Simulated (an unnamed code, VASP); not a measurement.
**Two plane-wave programs on C**

```xyz
8
Lattice="3.5717 0.0000 0.0000 0.0000 3.5717 0.0000 0.0000 0.0000 3.5717" Properties=species:S:1:pos:R:3 pbc="T T T"
C     0.0000    0.0000    0.0000
C     0.0000    1.7858    1.7858
C     1.7858    0.0000    1.7858
C     1.7858    1.7858    0.0000
C     0.8929    0.8929    0.8929
C     0.8929    2.6788    2.6788
C     2.6788    0.8929    2.6788
C     2.6788    2.6788    0.8929
```

Alike in both runs: functional PBE; k mesh 6 × 6 × 6; no spin polarisation.

The unnamed code relaxed the structure, and its values are those at the end. VASP's run is a single point on that final structure, the one shown.

|  | VASP | unnamed code |
| --- | --- | --- |
| version | VASP 6.6.1 | unnamed code |
| potentials or method | VASP PAW PBE potentials, release 64 (C) | scalar-relativistic, plane waves, PAW |
| plane-wave cutoff (eV) | 600 | 480 |
| occupations | gaussian, width 0.01 eV | fixed |
| valence electrons in the cell | 32 | 32 |

|  | VASP | unnamed code | unnamed code less VASP |
| --- | --- | --- | --- |
| gap on the k mesh at the Fermi level (eV) | 4.14 | 4.15 | +0.009 |
| least direct gap on the mesh (eV) | 4.75 | 4.76 | +0.011 |
| pressure (GPa) | 0.0 | 0.0 | +0.05 |

Run times:

|  | unnamed code | VASP |
| --- | --- | --- |
| wall time | 1.9 s | not given |
| run on | 16 threads | 1 core |
| processor | Arm Neoverse N1 | Intel Xeon 8259CL |
| launch command | `dft run input.yaml --threads 16 --pin off --max-ram 24576MiB --backend cpu --events-out ev --progress --plain --runs-dir out` | `mpirun -np 1 vasp_std > vasp.out` |

Each time is that of a single run on a host shared with other jobs, which can slow it. The unnamed code's time covers its whole relaxation, of 4 steps. The unnamed code was a development build. These times show the scale of the cost.
